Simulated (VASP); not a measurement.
# SrAlGaH2 (an interface model) in VASP: single point with PBE

Aim: the single point of SrAlGaH2 (an interface model) with PBE.

Program: VASP 6.6.1. These are calculated values, not measurements. Logs are shortened: lines on timing, memory, paths and dates and some standing lists are left out, and cuts for length are marked.

### 1 The cell of the first run

The cell holds layers of an interface, 10 atoms: a = 4.441 Å, b = 4.695 Å, c = 8.116 Å, α = 89.98°, β = 89.88°, γ = 90.01°.

### 2 Single point, PBE

INCAR

```
ALGO = Normal ; EDIFF = 1E-6
ENCUT = 400 ; GGA = PE
GGA_COMPAT = F ; ISIF = 2
ISMEAR = -1 ; LASPH = T
LCHARG = T ; LELF = T
LREAL = F ; LVHAR = T
LWAVE = F ; NBANDS = 39
NELM = 120 ; PREC = Accurate
SIGMA = 0.1
```

KPOINTS

```
k-points
0
Gamma
  3 3 2
```

POSCAR

```
SrAlGaH2
1.0
   -4.4414560000     -0.0002550000     -0.0045120000
    0.0002690000      4.6953280000     -0.0008060000
   -0.0082530000      0.0013960000     -8.1155030000
H Al Sr Ga
4 2 2 2
Direct
    0.2277927646      0.3724280748      0.6347560985
    0.2875910388      0.4334340945      0.8123893296
    0.1945355077      0.1775492387      0.2870305329
    0.4198314086      0.2074359849      0.1003358051
    0.2400943846      0.0339829620      0.6010537244
    0.3134731117      0.9556239888      0.9117933142
    0.7735471493      0.4679666745      0.7487283997
    0.7364689444      0.9945499495      0.2790648275
    0.2554392991      0.5434875824      0.4166715738
    0.2490270198      0.4870305977      0.1068048208
```

Potentials or basis: VASP PAW PBE potentials, release 64 (H, Al, Sr_sv, Ga_d).

Run with:

```bash
> cat potpaw_PBE.64/H/POTCAR potpaw_PBE.64/Al/POTCAR potpaw_PBE.64/Sr_sv/POTCAR potpaw_PBE.64/Ga_d/POTCAR > POTCAR
> mpirun -np 1 vasp_std > vasp.out
```

OUTCAR:

```text
EDIFF = 1E-6
   ENCUT = 400
   GGA = PE
   ISIF = 2
   ISMEAR = -1
   LASPH = T
   LREAL = F
   NELM = 120
   PREC = Accurate

 ion  position               nearest neighbor table
   1  0.228  0.372  0.635-   5 1.61   7 2.26   7 2.63
   2  0.288  0.433  0.812-   7 2.22   7 2.35
   3  0.195  0.178  0.287-   8 2.21   8 2.56
   4  0.420  0.207  0.100-  10 1.52   6 1.99   8 2.26
   5  0.240  0.034  0.601-   1 1.61   6 2.57   9 2.75   9 2.82   7 3.14   7 3.35   8 3.42   8 3.45
                             7 3.57   7 3.76
   6  0.313  0.956  0.912-   4 1.99   5 2.57  10 2.72  10 2.97   7 3.34   7 3.42   8 3.53   7 3.57
                             7 3.65   8 3.93
   7  0.774  0.468  0.749-   2 2.22   1 2.26   2 2.35   1 2.63   5 3.14   6 3.34   5 3.35   6 3.42
                             9 3.46   9 3.56   6 3.57   5 3.57  10 3.60   6 3.65  10 3.72   5 3.76
   8  0.736  0.995  0.279-   3 2.21   4 2.26   3 2.56   9 3.21   9 3.32   5 3.42   5 3.45  10 3.46
                            10 3.51   9 3.53  10 3.53   6 3.53  10 3.58   9 3.64   6 3.93   7 4.42
   9  0.255  0.543  0.417-  10 2.53   5 2.75   5 2.82   8 3.21   8 3.32   7 3.46   8 3.53   7 3.56
                             8 3.64
  10  0.249  0.487  0.107-   4 1.52   9 2.53   6 2.72   6 2.97   8 3.46   8 3.51   8 3.53   8 3.58
                             7 3.60   7 3.72

  LATTYP: Found a triclinic cell.
 ALAT       =     9.2434553370
 B/A-ratio  =     0.4804976210
 C/A-ratio  =     0.5079624346
 COS(alpha) =     0.0001145301
 COS(beta)  =     0.0003567189
 COS(gamma) =     0.4787128649

  Lattice vectors:

 A1 = (  -4.4332030000,  -0.0016510000,   8.1109910000)
 A2 = (  -4.4414560000,  -0.0002550000,  -0.0045120000)
 A3 = (  -0.0002690000,  -4.6953280000,   0.0008060000)

Analysis of symmetry for initial positions (statically):
=====================================================================
 Subroutine PRICEL returns:
 Original cell was already a primitive cell.

 Routine SETGRP: Setting up the symmetry group for a
 triclinic supercell.

 Subroutine GETGRP returns: Found  1 space group operations
 (whereof  1 operations were pure point group operations)
 out of a pool of  2 trial point group operations.

The static configuration has the point symmetry C_1 .

Analysis of symmetry for dynamics (positions and initial velocities):
=====================================================================
 Subroutine PRICEL returns:
 Original cell was already a primitive cell.

 Routine SETGRP: Setting up the symmetry group for a
 triclinic supercell.

 Subroutine GETGRP returns: Found  1 space group operations
 (whereof  1 operations were pure point group operations)
 out of a pool of  2 trial point group operations.

The dynamic configuration has the point symmetry C_1 .

 Subroutine INISYM returns: Found  1 space group operations
 (whereof  1 operations are pure point group operations),
 and found     1 'primitive' translations

----------------------------------------------------------------------------------------

                                     Primitive cell

  volume of cell :     169.2413

  direct lattice vectors                    reciprocal lattice vectors
    -4.441456000 -0.000255000 -0.004512000    -0.225151625  0.000012938  0.000228968
     0.000269000  4.695328000 -0.000806000    -0.000012265  0.212977673  0.000036648
    -0.008253000  0.001396000 -8.115503000     0.000125179 -0.000021159 -0.123221082

  length of vectors
     4.441458299  4.695328077  8.115507316     0.225151742  0.212977677  0.123221148

  position of ions in fractional coordinates (direct lattice)
     0.227792765  0.372428075  0.634756098
     0.287591039  0.433434095  0.812389330
     0.194535508  0.177549239  0.287030533
     0.419831409  0.207435985  0.100335805
     0.240094385  0.033982962  0.601053724
     0.313473112  0.955623989  0.911793314
     0.773547149  0.467966674  0.748728400
     0.736468944  0.994549949  0.279064828
     0.255439299  0.543487582  0.416671574
     0.249027020  0.487030598  0.106804821

  ion indices of the primitive-cell ions
   primitive index   ion index
                 1           1
                 2           2
                 3           3
                 4           4
                 5           5
                 6           6
                 7           7
                 8           8
                 9           9
                10          10

----------------------------------------------------------------------------------------

 KPOINTS: k-points

Automatic generation of k-mesh.
 Grid dimensions read from file:
 generate k-points for:    3    3    2

 Generating k-lattice:

  Cartesian coordinates                     Fractional coordinates (reciprocal lattice)
    -0.075050542  0.000004313  0.000076323     0.333333333  0.000000000  0.000000000
    -0.000004088  0.070992558  0.000012216    -0.000000000  0.333333333  0.000000000
     0.000062590 -0.000010580 -0.061610541     0.000000000 -0.000000000  0.500000000

  Length of vectors
     0.075050581  0.070992559  0.061610574

  Shift w.r.t. Gamma in fractional coordinates (k-lattice)
     0.000000000  0.000000000  0.000000000

 Subroutine IBZKPT returns following result:
 ===========================================

 Found     10 irreducible k-points:

 Following reciprocal coordinates:
            Coordinates               Weight
  0.000000  0.000000  0.000000      1.000000
  0.333333  0.000000 -0.000000      2.000000
  0.000000  0.333333 -0.000000      2.000000
  0.333333  0.333333 -0.000000      2.000000
 -0.333333  0.333333  0.000000      2.000000
  0.000000 -0.000000  0.500000      1.000000
  0.333333  0.000000  0.500000      2.000000
  0.000000  0.333333  0.500000      2.000000
  0.333333  0.333333  0.500000      2.000000
 -0.333333  0.333333  0.500000      2.000000
   k-points           NKPTS =     10   k-points in BZ     NKDIM =     10   number of bands    NBANDS=     39
   number of dos      NEDOS =    301   number of ions     NIONS =     10
   total plane-waves  NPLWV =  51840
   dimension x,y,z NGX =    30 NGY =   32 NGZ =   54
   dimension x,y,z NGXF=    60 NGYF=   64 NGZF=  108
   ions per type =               4   2   2   2
   NGX,Y,Z   is equivalent  to a cutoff of  11.23, 11.33, 11.06 a.u.
   NGXF,Y,Z  is equivalent  to a cutoff of  22.46, 22.66, 22.12 a.u.
 SYSTEM =  unknown system
   PREC   = accura    normal or accurate (medium, high low for compatibility)
   ISTART =      0    job   : 0-new  1-cont  2-samecut
   ICHARG =      2    charge: 1-file 2-atom 10-const
   ISPIN  =      1    spin polarized calculation?
   LNONCOLLINEAR =      F non collinear calculations
   LSORBIT =      F    spin-orbit coupling
   LASPH  =      T    aspherical Exc in radial PAW
   ENCUT  =  400.0 eV  29.40 Ry    5.42 a.u.   7.24  7.66 13.23*2*pi/ulx,y,z
   NELM   =    120;   NELMIN=  2; NELMDL= -5     # of ELM steps
   EDIFF  = 0.1E-05   stopping-criterion for ELM
   LREAL  =      F    real-space projection
[... 7 lines left out ...]
   TEBEG  =    0.0;   TEEND  =   0.0 temperature during run
   PSTRESS=    0.0 pullay stress
   NELECT =      56.0000    total number of electrons
   NUPDOWN=      -1.0000    fix difference up-down
   EMIN   =  10.00;   EMAX   =-10.00  energy-range for DOS
   EFERMI =   0.00;   METHOD = LEGACY
   ISMEAR =    -1;   SIGMA  =   0.10  broadening in eV -4-tet -1-fermi 0-gaus
   EFERMI_NEDOS =   21; number of points for ismear=-14 and -15
   IALGO  =     38    algorithm
   IMIX   =      4    mixing-type and parameters
     AMIX     =   0.40;   BMIX     =  1.00
     AMIX_MAG =   1.60;   BMIX_MAG =  1.00
  volume/ion in A,a.u.               =      16.92       114.21
  Fermi-wavevector in a.u.,A,eV,Ry     =   1.132319  2.139772 17.444656  1.282146
  Thomas-Fermi vector in A             =   2.269020
   LORBIT       =      0    0 simple, 1 ext, 2 COOP (PROOUT), +10 PAW based schemes
   GGA     = PE    functional components
   LHFCALC =     F    Hartree Fock is set to
   AEXX    =    0.0000 exact exchange contribution
   IVDW    =     0    specifies the selected vdW correction
   LEPSILON=     F    determine dielectric tensor
   LRPA    =     F    only Hartree local field effects (RPA)
 non-spin polarized calculation
  energy-cutoff  :      400.00
  volume of cell :      169.24
 maximum number of plane-waves:      3096
 NGX is ok and might be reduce to    30
   NGX = 15   NGY = 15   NGZ = 27

 number of electron      56.0000000 magnetization

 Free energy of the ion-electron system (eV)
  ---------------------------------------------------
  ext. energy  EPLUGINS =         0.00000000
  ---------------------------------------------------
  free energy    TOTEN  =       -28.85278184 eV

  energy without entropy =      -28.73660926  energy(sigma->0) =      -28.79469555

 E-fermi :   3.6953     XC(G=0):  -9.3074

 val. band max:        3.6759080337   @ k =   0.0000  -0.0000   0.5000
 cond. band min:       3.6953656381   @ k =   0.0000   0.0000   0.0000
 fundamental gap:      0.0194576044
 Fermi energy:         3.6952614092

 k-point     1 :       0.0000    0.0000    0.0000
  band No.  band energies     occupation
      1     -31.5325      2.00000
      2     -31.4883      2.00000
      3     -13.6873      2.00000
      4     -13.6230      2.00000
      5     -13.5987      2.00000
      6     -13.5828      2.00000
[... 31 lines left out ...]
     38       7.8091      0.00000
     39       8.0105      0.00000

 k-point     2 :       0.3333    0.0000   -0.0000
  band No.  band energies     occupation
      1     -31.5281      2.00000
      2     -31.4850      2.00000
      3     -13.8202      2.00000
      4     -13.6942      2.00000
      5     -13.6408      2.00000
      6     -13.5889      2.00000
[... 31 lines left out ...]
     38       8.2438      0.00000
     39       8.4182      0.00000

 k-point     3 :       0.0000    0.3333   -0.0000
  band No.  band energies     occupation
      1     -31.5313      2.00000
      2     -31.4872      2.00000
      3     -13.6724      2.00000
      4     -13.6423      2.00000
      5     -13.6171      2.00000
      6     -13.6015      2.00000
[... 31 lines left out ...]
     38       8.3104      0.00000
     39       8.6881      0.00000

 k-point     4 :       0.3333    0.3333   -0.0000
  band No.  band energies     occupation
      1     -31.5269      2.00000
      2     -31.4839      2.00000
      3     -13.8081      2.00000
      4     -13.6840      2.00000
      5     -13.6313      2.00000
      6     -13.6207      2.00000
[... 31 lines left out ...]
     38       8.5048      0.00000
     39       8.6470      0.00000

 k-point     5 :      -0.3333    0.3333    0.0000
  band No.  band energies     occupation
      1     -31.5269      2.00000
      2     -31.4839      2.00000
      3     -13.8086      2.00000
      4     -13.6853      2.00000
      5     -13.6318      2.00000
      6     -13.6182      2.00000
[... 31 lines left out ...]
     38       8.4986      0.00000
     39       8.6412      0.00000

 k-point     6 :       0.0000   -0.0000    0.5000
  band No.  band energies     occupation
      1     -31.5325      2.00000
      2     -31.4883      2.00000
      3     -13.6677      2.00000
      4     -13.6229      2.00000
      5     -13.6009      2.00000
      6     -13.5957      2.00000
[... 31 lines left out ...]
     38       7.6735      0.00000
     39       7.7469      0.00000

 k-point     7 :       0.3333    0.0000    0.5000
  band No.  band energies     occupation
      1     -31.5280      2.00000
      2     -31.4850      2.00000
      3     -13.8175      2.00000
      4     -13.6954      2.00000
      5     -13.6210      2.00000
      6     -13.5866      2.00000
[... 31 lines left out ...]
     38       7.9445      0.00000
     39       8.5873      0.00000

 k-point     8 :       0.0000    0.3333    0.5000
  band No.  band energies     occupation
      1     -31.5313      2.00000
      2     -31.4872      2.00000
      3     -13.6735      2.00000
      4     -13.6561      2.00000
      5     -13.6111      2.00000
      6     -13.5986      2.00000
[... 31 lines left out ...]
     38       7.9604      0.00000
     39       8.2610      0.00000

 k-point     9 :       0.3333    0.3333    0.5000
  band No.  band energies     occupation
      1     -31.5269      2.00000
      2     -31.4839      2.00000
      3     -13.8071      2.00000
      4     -13.6856      2.00000
      5     -13.6367      2.00000
      6     -13.6231      2.00000
[... 31 lines left out ...]
     38       8.7039      0.00000
     39       8.9262      0.00000

 k-point    10 :      -0.3333    0.3333    0.5000
  band No.  band energies     occupation
      1     -31.5269      2.00000
      2     -31.4839      2.00000
      3     -13.8076      2.00000
      4     -13.6873      2.00000
      5     -13.6368      2.00000
      6     -13.6208      2.00000
[... 31 lines left out ...]
     38       8.8256      0.00000
     39       8.9099      0.00000

------------------------ aborting loop because EDIFF is reached ----------------------------------------

  FORCE on cell =-STRESS in cart. coord.  units (eV):
  Direction    XX          YY          ZZ          XY          YZ          ZX
  --------------------------------------------------------------------------------------
  -------------------------------------------------------------------------------------
  Total        4.7756444      3.3749212      3.2916975      1.3060046     -0.1839095     -1.4842160
  in kB       45.2101845     31.9497847     31.1619206     12.3637156     -1.7410393    -14.0508121
  external PRESSURE =      36.1072966 kB  Pullay stress =       0.0000000 kB

 VOLUME and BASIS-vectors are now :
 -----------------------------------------------------------------------------
  energy-cutoff  :      400.00
  volume of cell :      169.24
      direct lattice vectors                 reciprocal lattice vectors
    -4.441456000 -0.000255000 -0.004512000    -0.225151625  0.000012938  0.000228968
     0.000269000  4.695328000 -0.000806000    -0.000012265  0.212977673  0.000036648
    -0.008253000  0.001396000 -8.115503000     0.000125179 -0.000021159 -0.123221082

 POSITION                                       TOTAL-FORCE (eV/Angst)
 -----------------------------------------------------------------------------------
     -1.01687      1.74950     -5.15269        -0.090077      0.885387      0.504756
     -1.28391      2.03618     -6.59460         0.265904     -0.003639     -0.936660
     -0.86634      0.83400     -2.33042        -0.392294      0.111668     -1.051800
     -1.86543      0.97401     -0.81634        -1.036771     -1.381518      0.997747
     -1.07132      0.16034     -4.87896        -0.239891     -1.724327      0.783846
     -1.39955      4.48816     -7.40185         0.194781     -0.012527     -0.648119
     -3.44173      2.19811     -6.08017        -0.142691      0.606395     -0.221096
     -3.27303      4.66994     -2.26888         0.303309     -0.443748      0.316186
     -1.13781      2.55237     -3.38309        -0.078659     -0.086380     -0.191421
     -1.10679      2.28685     -0.86829         1.216389      2.048689      0.446561
 -----------------------------------------------------------------------------------
    total drift:                               -0.000293      0.000368      0.000956

  FREE ENERGIE OF THE ION-ELECTRON SYSTEM (eV)
  ---------------------------------------------------
  free  energy   TOTEN  =       -28.8527818355 eV

  energy  without entropy=      -28.7366092632  energy(sigma->0) =      -28.79469555
```

Wall time 68 s (1 thread of Intel Xeon 8481C, shared host); peak memory 0.23 GiB.

Results:

| Item | Value |
| --- | --- |
| Free energy | -28.8528 eV |
| Pressure | 3.6 GPa |
| Largest force | 2.424 eV/Å |
| Band gap on the k mesh | zero (bands 28 and 29 overlap by 0.79 eV) |

Forces on the atoms (eV/Å):
```
H   -0.090  0.885  0.505
H    0.266 -0.004 -0.937
H   -0.392  0.112 -1.052
H   -1.037 -1.382  0.998
Al  -0.240 -1.724  0.784
Al   0.195 -0.013 -0.648
Sr  -0.143  0.606 -0.221
Sr   0.303 -0.444  0.316
Ga  -0.079 -0.086 -0.191
Ga   1.216  2.049  0.447
```

Stress tensor (GPa, compression positive):
```
 4.52  1.24 -1.41
 1.24  3.19 -0.17
-1.41 -0.17  3.12
```

Caveat: the k points lie up to 0.47 Å⁻¹ apart, too coarse for converged energies and pressures of a metal.
